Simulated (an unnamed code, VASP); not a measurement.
## Sr2Be in VASP and in the unnamed code

File INCAR:

```
SYSTEM = Sr2Be
ALGO = Normal ; EDIFF = 1E-7
EDIFFG = -0.04 ; ENCUT = 600
GGA = PE ; GGA_COMPAT = .FALSE.
IBRION = 2 ; ISIF = 3
ISMEAR = 0 ; LASPH = .TRUE.
LCHARG = .FALSE. ; LREAL = .FALSE.
LWAVE = .FALSE. ; NELM = 120
NELMIN = 4 ; NSW = 90
PREC = Accurate ; SIGMA = 0.1
```

KPOINTS

```
k-points
0
G
  4 4 4
  0 0 0
```

File POSCAR:

```
Sr2Be
1.0
   -3.5384713088      3.5384713088      2.9454276121
    3.5384713088     -3.5384713088      2.9454276121
    3.5384713088      3.5384713088     -2.9454276121
Sr Be
4 2
Direct
    0.6670000000      0.1670000000      0.8340000000
    0.1670000000      0.3330000000      0.5000000000
    0.3330000000      0.8330000000      0.1660000000
    0.8330000000      0.6670000000      0.5000000000
    0.2500000000      0.2500000000      0.0000000000
    0.7500000000      0.7500000000      0.0000000000
```

Input for the unnamed code:

```yaml
crystal:
  lattice:
    - [-3.5384713088, 3.5384713088, 2.9454276121]
    - [3.5384713088, -3.5384713088, 2.9454276121]
    - [3.5384713088, 3.5384713088, -2.9454276121]
  atoms:
    - { symbol: Sr, position: [0.667, 0.167, 0.834] }
    - { symbol: Sr, position: [0.167, 0.333, 0.5] }
    - { symbol: Sr, position: [0.333, 0.833, 0.166] }
    - { symbol: Sr, position: [0.833, 0.667, 0.5] }
    - { symbol: Be, position: [0.25, 0.25, 0.0] }
    - { symbol: Be, position: [0.75, 0.75, 0.0] }
basis:
  ecutwfc: 420
kpoints:
  mp_grid: { grid: [4, 4, 4] }
hamiltonian:
  xc: pbe
scf:
  occupations: { method: gaussian, width: 0.1 }
  lower_state_search: "off"
output:
  forces: true
  stress: true
  eigenvalues: true
relax:
  adjacent_minimum: "off"
  f_tol: 0.04
  max_steps: 70
  cell: { stress_tol: 0.4 }
```

Alike in both runs: task relaxation of cell and atoms; functional PBE; k mesh 4 × 4 × 4; occupations gaussian, width 0.1 eV; no spin polarisation.

|  | VASP | unnamed code |
| --- | --- | --- |
| version | VASP 6.6.1 | unnamed code |
| potentials or method | VASP PAW PBE potentials, release 64 (Sr_sv, Be), cutoff 600 eV | scalar-relativistic, plane waves, PAW |
| valence electrons in the cell | 44 | 44 |

The unnamed code gave:

```
gap on the k mesh at the Fermi level, each at its own relaxed structure (eV) : none
relaxed volume (Å³/atom)                                                     : 35.58
relaxed length of the cell vector where the two differ most in proportion (Å)              : 6.526
```

Problem. Estimate VASP's values.

Solution. gap on the k mesh at the Fermi level, each at its own relaxed structure (eV): none; relaxed volume (Å³/atom): 35.99; relaxed length of the cell vector where the two differ most in proportion (Å): 6.554.

A gap of «none» marks a metal or a gap that the smearing closes.

Noted on VASP's run: the volume moved by over 15 %.

Cost of the runs:

- unnamed code: 29 s of wall time on 1 thread of an Arm Neoverse V1, started by `dft run input.yaml --threads 1 --pin off --max-ram 2560MiB --backend cpu --events-out ev --progress --plain --runs-dir out`.

Each time is that of a single run on a shared host, so it is rough. The unnamed code's time covers its whole relaxation, of 7 steps. The unnamed code was a development build.
